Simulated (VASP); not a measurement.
# SiO2 (P1) in VASP: notebook

The runs below take SiO2 through single point, with PBE.

Everything below comes from runs of VASP 6.6.1. Logs are shortened: lines on timing, memory, paths and dates and some standing lists are left out, and cuts for length are marked.

## Step 1: The cell of the first run

The typed cell holds 36 atoms: a = 6.933 Å, b = 6.933 Å, c = 20.800 Å, α = 85.08°, β = 109.96°, γ = 138.11°.

## Step 2: Single point, PBE (atoms moved at random)

Input file INCAR:

```
GGA      = PE             # functional
ISMEAR   = 0              # smearing method
SIGMA    = 0.03           # smearing width, eV
LWAVE    = False          # write WAVECAR
LCHARG   = False          # write CHGCAR
ISIF     = 2              # what is computed and relaxed
ISYM     = 0            
PREC     = Normal         # precision mode
LASPH    = True           # aspherical terms in the spheres
LREAL    = Auto         
ALGO     = Normal         # electronic algorithm
EDIFF    = 1E-6           # SCF threshold, eV
NELM     = 120            # most SCF steps
GGA_COMPAT= False        
ENCUT    = 460            # plane-wave cutoff, eV
EFERMI   = MIDGAP       
ROPT     = -0.00025 -0.00025
NSIM     = 4
```

Input file KPOINTS:

```
k-points
0
Gamma
  1 1 1
```

Input file POSCAR:

```
SiO2
1.0
   -5.1085000000      3.9789500000      2.4782500000
    5.1085000000     -3.9789500000      2.4782500000
   15.3255000000     11.9368500000     -7.4347500000
Si O
12 24
Direct
    0.1409580000      0.8947560000      0.0102610000
    0.1424030000      0.8956540000      0.3488040000
    0.1287230000      0.8884790000      0.6814900000
    0.8567280000      0.1097840000      0.3186330000
    0.8653980000      0.1145750000      0.6534390000
    0.8582900000      0.1039970000      0.9869910000
    0.1301660000      0.5973100000      0.2451510000
    0.1483060000      0.6066020000      0.5834090000
    0.1378160000      0.6028860000      0.9133090000
    0.8530990000      0.3972690000      0.0851830000
    0.8568970000      0.4038320000      0.4162780000
    0.8538050000      0.3989330000      0.7511360000
    0.9115090000      0.9041400000      0.0009140000
    0.9106520000      0.9091380000      0.3354430000
    0.9149420000      0.9093360000      0.6680170000
    0.8982310000      0.3996350000      0.1660210000
    0.8980330000      0.4060420000      0.4996410000
    0.8938240000      0.4034890000      0.8330550000
    0.0366510000      0.7162060000      0.2768620000
    0.0401590000      0.7261270000      0.6101330000
    0.0385830000      0.7066810000      0.9437410000
    0.8840130000      0.2059820000      0.0569140000
    0.8787610000      0.2074000000      0.3904940000
    0.8831510000      0.2103420000      0.7258240000
    0.1234100000      0.7306280000      0.0748930000
    0.1282240000      0.7339080000      0.4104420000
    0.1223640000      0.7346650000      0.7427910000
    0.5081080000      0.8984040000      0.2572050000
    0.4944740000      0.8866880000      0.5923070000
    0.4997740000      0.8813840000      0.9225930000
    0.1216680000      0.3960710000      0.2954400000
    0.1287780000      0.4019560000      0.6291720000
    0.1202990000      0.3910580000      0.9623150000
    0.5060820000      0.2352260000      0.0368110000
    0.5025530000      0.2347680000      0.3712830000
    0.5089080000      0.2411780000      0.7034520000
```

Potentials or basis: VASP PAW PBE potentials, release 64 (Si, O).

Command:

```
> cat potpaw_PBE.64/Si/POTCAR potpaw_PBE.64/O/POTCAR > POTCAR
> mpirun -np 8 vasp_std > vasp.out
```

OUTCAR:

```text
GGA = PE
   ISMEAR = 0
   ISIF = 2
   ISYM = 0
   PREC = Normal
   LASPH = True
   LREAL = Auto
   EDIFF = 1E-6
   NELM = 120
   ENCUT = 460
   EFERMI = MIDGAP

 Found      1 irreducible k-points:

 Following reciprocal coordinates:
            Coordinates               Weight
  0.000000  0.000000  0.000000      1.000000
   k-points           NKPTS =      1   k-points in BZ     NKDIM =      1   number of bands    NBANDS=    120
   number of dos      NEDOS =    301   number of ions     NIONS =     36
   total plane-waves  NPLWV = 145152
   dimension x,y,z NGX =    36 NGY =   36 NGZ =  112
   dimension x,y,z NGXF=    72 NGYF=   72 NGZF=  224
   ions per type =              12  24
   NGX,Y,Z   is equivalent  to a cutoff of   8.63,  8.63,  8.95 a.u.
   NGXF,Y,Z  is equivalent  to a cutoff of  17.26, 17.26, 17.90 a.u.
 SYSTEM =  unknown system
   PREC   = normal    normal or accurate (medium, high low for compatibility)
   ISTART =      0    job   : 0-new  1-cont  2-samecut
   ICHARG =      2    charge: 1-file 2-atom 10-const
   ISPIN  =      1    spin polarized calculation?
   LNONCOLLINEAR =      F non collinear calculations
   LSORBIT =      F    spin-orbit coupling
   LASPH  =      T    aspherical Exc in radial PAW
   ENCUT  =  460.0 eV  33.81 Ry    5.81 a.u.  12.12 12.12 36.37*2*pi/ulx,y,z
   NELM   =    120;   NELMIN=  2; NELMDL= -5     # of ELM steps
   EDIFF  = 0.1E-05   stopping-criterion for ELM
   LREAL  =      T    real-space projection
   EDIFFG = 0.1E-04   stopping-criterion for IOM
   NSW    =      0    number of steps for IOM
   IBRION =     -1    ionic relax: 0-MD 1-quasi-New 2-CG
   NFREE  =      0    steps in history (QN), initial steepest desc. (CG)
   ISIF   =      2    stress and relaxation
   ISYM   =      0    0-nonsym 1-usesym 2-fastsym
   POTIM  = 0.5000    time-step for ionic-motion
   TEBEG  =    0.0;   TEEND  =   0.0 temperature during run

   SCALEE = 1.0000    scale energy and forces
   PSTRESS=    0.0 pullay stress
   NELECT =     192.0000    total number of electrons
   NUPDOWN=      -1.0000    fix difference up-down
   EMIN   =  10.00;   EMAX   =-10.00  energy-range for DOS
   EFERMI =   0.00;   METHOD = MIDGAP
   ISMEAR =     0;   SIGMA  =   0.03  broadening in eV -4-tet -1-fermi 0-gaus
   EFERMI_NEDOS =   21; number of points for ismear=-14 and -15
   IALGO  =     38    algorithm
   IMIX   =      4    mixing-type and parameters
     AMIX     =   0.40;   BMIX     =  1.00
     AMIX_MAG =   1.60;   BMIX_MAG =  1.00
  volume/ion in A,a.u.               =      16.79       113.31
  Fermi-wavevector in a.u.,A,eV,Ry     =   1.116981  2.110788 16.975265  1.247647
  Thomas-Fermi vector in A             =   2.253600
   LORBIT       =      0    0 simple, 1 ext, 2 COOP (PROOUT), +10 PAW based schemes
   GGA     = PE    functional components
   LHFCALC =     F    Hartree Fock is set to
   AEXX    =    0.0000 exact exchange contribution
   IVDW    =     0    specifies the selected vdW correction
   LEPSILON=     F    determine dielectric tensor
   LRPA    =     F    only Hartree local field effects (RPA)

   CSHIFT  =0.1000    complex shift for real part using Kramers Kronig

   OMEGAMAX=  -1.0    maximum frequency
 non-spin polarized calculation
 Gauss-broadening in eV      SIGMA  =   0.03
  energy-cutoff  :      460.00
  volume of cell :      604.49
 maximum number of plane-waves:     13549
   NGX = 25   NGY = 25   NGZ = 73

 number of electron     191.9999945 magnetization

 Free energy of the ion-electron system (eV)
  ---------------------------------------------------
  ext. energy  EPLUGINS =         0.00000000
  ---------------------------------------------------
  free energy    TOTEN  =      -281.31902702 eV

  energy without entropy =     -281.31902702  energy(sigma->0) =     -281.31902702

 E-fermi :   1.7072     XC(G=0):  -7.5086

 val. band max:       -1.1438343533   @ k =   0.0000   0.0000   0.0000
 cond. band min:       4.5582033055   @ k =   0.0000   0.0000   0.0000
 fundamental gap:      5.7020376588
 Fermi energy:         1.7071844761

 k-point     1 :       0.0000    0.0000    0.0000
  band No.  band energies     occupation
      1     -20.6860      2.00000
      2     -20.6129      2.00000
      3     -20.4053      2.00000
      4     -20.0240      2.00000
      5     -19.9530      2.00000
      6     -19.5754      2.00000
[... 100 lines left out ...]
    107       8.1088      0.00000
    108       8.1211      0.00000
 [bands above 108 left out]

------------------------ aborting loop because EDIFF is reached ----------------------------------------

  FORCE on cell =-STRESS in cart. coord.  units (eV):
  Direction    XX          YY          ZZ          XY          YZ          ZX
  --------------------------------------------------------------------------------------
  -------------------------------------------------------------------------------------
  Total       15.4134425     17.0749752     11.0687998      4.1711595      0.3238293     -2.0717695
  in kB       40.8528152     45.2566521     29.3374845     11.0555191      0.8582988     -5.4911559
  external PRESSURE =      38.4823173 kB  Pullay stress =       0.0000000 kB

 VOLUME and BASIS-vectors are now :
 -----------------------------------------------------------------------------
  energy-cutoff  :      460.00
  volume of cell :      604.49
      direct lattice vectors                 reciprocal lattice vectors
    -5.108500000  3.978950000  2.478250000     0.000000000  0.125661293  0.201755271
     5.108500000 -3.978950000  2.478250000     0.097876089  0.000000000  0.201755271
    15.325500000 11.936850000 -7.434750000     0.032625363  0.041887098  0.000000000

 POSITION                                       TOTAL-FORCE (eV/Angst)
 -----------------------------------------------------------------------------------
      4.00803     -2.87684      2.49047         3.044192      1.974273      0.219459
      9.19358      1.16647     -0.02071         1.100578     -0.887135      1.186317
     14.32539      5.11181     -2.54583        -1.137287      1.478667      4.096858
      1.06745      6.77553      0.02630        -1.374758      2.133560     -0.646889
      6.17870     10.78749     -2.42954        -0.992090      0.820664     -1.657564
     11.27282     14.78286     -4.95324        -2.542594      0.102668     -0.203400
[... 28 lines left out ...]
      4.32212      5.49745     -0.93313         0.068500     -0.874026      0.016801
      9.41305      9.46229     -3.37109         0.168251     -1.331071     -1.827726
 -----------------------------------------------------------------------------------
    total drift:                                0.020626     -0.025363     -0.007984

  FREE ENERGIE OF THE ION-ELECTRON SYSTEM (eV)
  ---------------------------------------------------
  free  energy   TOTEN  =      -281.3190270179 eV

  energy  without entropy=     -281.3190270179  energy(sigma->0) =     -281.31902702
```

Run time: 13 s. Hardware: 8 MPI ranks of AMD EPYC 7R13 (Zen 3), shared host; peak memory 0.15 GiB.

What came out:

```yaml
Free_energy: -281.3190 eV
Pressure: 3.8 GPa
Largest_force: 5.399 eV/Å
Band_gap_on_the_k_mesh: 5.70 eV
```

Forces on the atoms (eV/Å):
```
Si   3.044  1.974  0.219
Si   1.101 -0.887  1.186
Si  -1.137  1.479  4.097
Si  -1.375  2.134 -0.647
Si  -0.992  0.821 -1.658
Si  -2.543  0.103 -0.203
Si   1.633  2.074  1.572
Si   0.936 -3.939 -1.521
Si  -1.515  1.715 -0.389
Si  -1.635  0.052  1.111
Si   0.767  1.884 -1.860
Si   0.682  0.341 -0.259
O    1.154 -1.574  0.279
O    0.924 -1.087  0.395
O    3.764 -3.864 -0.231
O   -0.409 -0.619 -0.187
O    0.134  0.389  0.765
O   -0.488 -0.481  0.253
O   -2.100 -0.549 -0.304
O   -3.135 -0.017 -0.573
O   -1.399 -1.767 -0.354
O    2.681  0.519 -0.468
O    0.650  0.260 -0.005
O   -0.691  0.353  0.180
O    0.173  0.717 -0.214
O    0.365  0.811  0.677
O    0.401  2.222 -0.864
O   -0.290 -2.171 -1.767
O   -0.528  0.779  3.682
O    0.031 -0.642  0.523
O   -0.174  0.232  0.492
O   -0.180  2.041 -1.635
O   -0.057  0.148  0.154
O   -0.027 -1.246 -0.636
O    0.069 -0.874  0.017
O    0.168 -1.331 -1.828
```

Stress tensor (GPa, compression positive):
```
 4.09  1.11 -0.55
 1.11  4.53  0.09
-0.55  0.09  2.93
```

Levels at points of the mesh, in eV from the valence-band top:
| k point | band 93 | band 94 | band 95 | band 96 | band 97 | band 98 | band 99 | band 100 |
| --- | --- | --- | --- | --- | --- | --- | --- | --- |
| (0.00, 0.00, 0.00) | -0.21 | -0.18 | -0.10 | 0.00 | 5.70 | 6.29 | 6.42 | 7.84 |

Caveat: the k points lie up to 1.36 Å⁻¹ apart; the cell differs from its parent crystal (atoms moved at random); the cutoff is under 1.25 times the usual one of these potentials, so pressure, stress and relaxed cells hold a basis-set (Pulay) error; an odd mesh through Γ misses points on the zone boundary, where band edges can lie; forces of over 1 eV/Å act on the atoms, so gaps and moduli don't describe the material at rest.

## Step 3: Single point, PBE (atoms moved at random)

INCAR, as its differences from that of step 2:

```diff
@@ -7,5 +7,5 @@
 ISYM     = 0            
-PREC     = Normal         # precision mode
+PREC     = Accurate       # precision mode
 LASPH    = True           # aspherical terms in the spheres
-LREAL    = Auto         
+LREAL    = False          # projectors in reciprocal space
 ALGO     = Normal         # electronic algorithm
@@ -14,5 +14,4 @@
 GGA_COMPAT= False        
-ENCUT    = 460            # plane-wave cutoff, eV
+ENCUT    = 640            # plane-wave cutoff, eV
 EFERMI   = MIDGAP       
-ROPT     = -0.00025 -0.00025
 NSIM     = 4
```

KPOINTS is that of step 2.

POSCAR is that of step 2.

Potentials or basis: VASP PAW PBE potentials, release 64 (Si, O).

Command:

```
> cat potpaw_PBE.64/Si/POTCAR potpaw_PBE.64/O/POTCAR > POTCAR
> mpirun -np 8 vasp_std > vasp.out
```

OUTCAR:

```text
GGA = PE
   ISMEAR = 0
   ISIF = 2
   ISYM = 0
   PREC = Accurate
   LASPH = True
   LREAL = False
   EDIFF = 1E-6
   NELM = 120
   ENCUT = 640
   EFERMI = MIDGAP

 ion  position               nearest neighbor table
   1  0.141  0.895  0.010-  21 1.54  13 1.59  34 1.63  25 1.66   9 2.96  10 3.00  10 3.04   6 3.11

   2  0.142  0.896  0.349-  19 1.59  14 1.61  26 1.61  35 1.62  11 2.92  11 3.01   7 3.05   4 3.14

   3  0.129  0.888  0.681-  15 1.52  20 1.58  27 1.58  36 1.71  12 2.94   8 3.04  12 3.05   5 3.08
[... 5 lines left out ...]
   6  0.858  0.104  0.987-  22 1.57  33 1.61  30 1.65  13 1.66  10 3.03   9 3.03   9 3.04   1 3.11

   7  0.130  0.597  0.245-  16 1.57  31 1.65  19 1.65  28 1.67   4 2.98  10 3.02   2 3.05   4 3.06

   8  0.148  0.607  0.583-  29 1.54  32 1.58  17 1.66  20 1.69   5 2.96   5 3.02   3 3.04
   9  0.138  0.603  0.913-  21 1.58  18 1.60  30 1.61  33 1.67   1 2.96   6 3.03   6 3.04  12 3.06

  10  0.853  0.397  0.085-  16 1.60  34 1.61  25 1.62  22 1.67   1 3.00   7 3.02   6 3.03   1 3.04

  11  0.857  0.404  0.416-  26 1.58  35 1.62  23 1.63  17 1.66   2 2.92   4 3.00   2 3.01
  12  0.854  0.399  0.751-  36 1.60  27 1.62  24 1.62  18 1.63   3 2.94   5 3.01   3 3.05   9 3.06

  13  0.912  0.904  0.001-   1 1.59   6 1.66
[... 229 lines left out ...]
      1     -20.6878      2.00000
      2     -20.6147      2.00000
      3     -20.4072      2.00000
      4     -20.0265      2.00000
      5     -19.9553      2.00000
      6     -19.5781      2.00000
[... 100 lines left out ...]
    107       8.1111      0.00000
    108       8.1227      0.00000
 [bands above 108 left out]

------------------------ aborting loop because EDIFF is reached ----------------------------------------

  FORCE on cell =-STRESS in cart. coord.  units (eV):
  Direction    XX          YY          ZZ          XY          YZ          ZX
  --------------------------------------------------------------------------------------
  -------------------------------------------------------------------------------------
  Total       16.1462158     17.8625677     11.7543726      4.2340112      0.3365440     -2.0454809
  in kB       42.7950064     47.3441398     31.1545725     11.2221054      0.8919987     -5.4214789
  external PRESSURE =      40.4312395 kB  Pullay stress =       0.0000000 kB

 VOLUME and BASIS-vectors are now :
 -----------------------------------------------------------------------------
  energy-cutoff  :      640.00
  volume of cell :      604.49
      direct lattice vectors                 reciprocal lattice vectors
    -5.108500000  3.978950000  2.478250000     0.000000000  0.125661293  0.201755271
     5.108500000 -3.978950000  2.478250000     0.097876089  0.000000000  0.201755271
    15.325500000 11.936850000 -7.434750000     0.032625363  0.041887098  0.000000000

 POSITION                                       TOTAL-FORCE (eV/Angst)
 -----------------------------------------------------------------------------------
      4.00803     -2.87684      2.49047         3.053125      1.967963      0.220479
      9.19358      1.16647     -0.02071         1.102437     -0.893182      1.188561
     14.32539      5.11181     -2.54583        -1.143139      1.481307      4.095476
      1.06745      6.77553      0.02630        -1.378833      2.132207     -0.646622
      6.17870     10.78749     -2.42954        -0.991519      0.821387     -1.658308
     11.27282     14.78286     -4.95324        -2.540818      0.106488     -0.206795
[... 28 lines left out ...]
      4.32212      5.49745     -0.93313         0.063127     -0.865048      0.013550
      9.41305      9.46229     -3.37109         0.167224     -1.318853     -1.828227
 -----------------------------------------------------------------------------------
    total drift:                               -0.000302     -0.000200     -0.000780

  FREE ENERGIE OF THE ION-ELECTRON SYSTEM (eV)
  ---------------------------------------------------
  free  energy   TOTEN  =      -281.3620460729 eV

  energy  without entropy=     -281.3620460729  energy(sigma->0) =     -281.36204607
```

stdout:

```text
POSCAR found type information on POSCAR SiO
 POSCAR found :  2 types and      36 ions
 scaLAPACK will be used
 -----------------------------------------------------------------------------
|                                                                             |
|           W    W    AA    RRRRR   N    N  II  N    N   GGGG   !!!           |
|           W    W   A  A   R    R  NN   N  II  NN   N  G    G  !!!           |
[... 24 lines left out ...]
 -----------------------------------------------------------------------------

 LDA part: xc-table for (Slater+PW92), standard interpolation
 POSCAR, INCAR and KPOINTS ok, starting setup
 FFT: planning ... GRIDC
 FFT: planning ... GRID_SOFT
 FFT: planning ... GRID
 WAVECAR not read
 entering main loop
```

It took 43 s on 8 MPI ranks of AMD EPYC 7R13 (Zen 3), shared host; peak memory 0.32 GiB.

What came out:

* Free energy: -281.3620 eV
* Pressure: 4.0 GPa
* Largest force: 5.398 eV/Å
* Band gap on the k mesh: 5.71 eV

Forces on the atoms (eV/Å):
```
Si   3.053  1.968  0.220
Si   1.102 -0.893  1.189
Si  -1.143  1.481  4.095
Si  -1.379  2.132 -0.647
Si  -0.992  0.821 -1.658
Si  -2.541  0.106 -0.207
Si   1.639  2.077  1.571
Si   0.935 -3.939 -1.524
Si  -1.516  1.718 -0.391
Si  -1.635  0.050  1.118
Si   0.765  1.884 -1.856
Si   0.677  0.345 -0.257
O    1.152 -1.575  0.284
O    0.922 -1.086  0.399
O    3.765 -3.862 -0.228
O   -0.409 -0.621 -0.183
O    0.133  0.390  0.768
O   -0.489 -0.482  0.260
O   -2.098 -0.541 -0.302
O   -3.132 -0.012 -0.572
O   -1.402 -1.759 -0.351
O    2.682  0.509 -0.467
O    0.649  0.252 -0.003
O   -0.691  0.345  0.182
O    0.171  0.712 -0.218
O    0.362  0.805  0.671
O    0.399  2.212 -0.869
O   -0.287 -2.164 -1.769
O   -0.525  0.782  3.675
O    0.035 -0.638  0.520
O   -0.172  0.225  0.487
O   -0.178  2.036 -1.638
O   -0.052  0.145  0.151
O   -0.031 -1.240 -0.637
O    0.063 -0.865  0.014
O    0.167 -1.319 -1.828
```

Stress tensor (GPa, compression positive):
```
 4.28  1.12 -0.54
 1.12  4.73  0.09
-0.54  0.09  3.12
```

Levels at points of the mesh, in eV from the valence-band top:
```
           k point  band 92  band 93  band 94  band 95  band 96  band 97  band 98  band 99  band 100  band 101
(0.00, 0.00, 0.00)    -0.32    -0.21    -0.18    -0.10     0.00     5.71     6.30     6.43      7.85      7.94
```

Caveat: the k points lie up to 1.36 Å⁻¹ apart; the cell differs from its parent crystal (atoms moved at random); an odd mesh through Γ misses points on the zone boundary, where band edges can lie; forces of over 1 eV/Å act on the atoms, so gaps and moduli don't describe the material at rest.
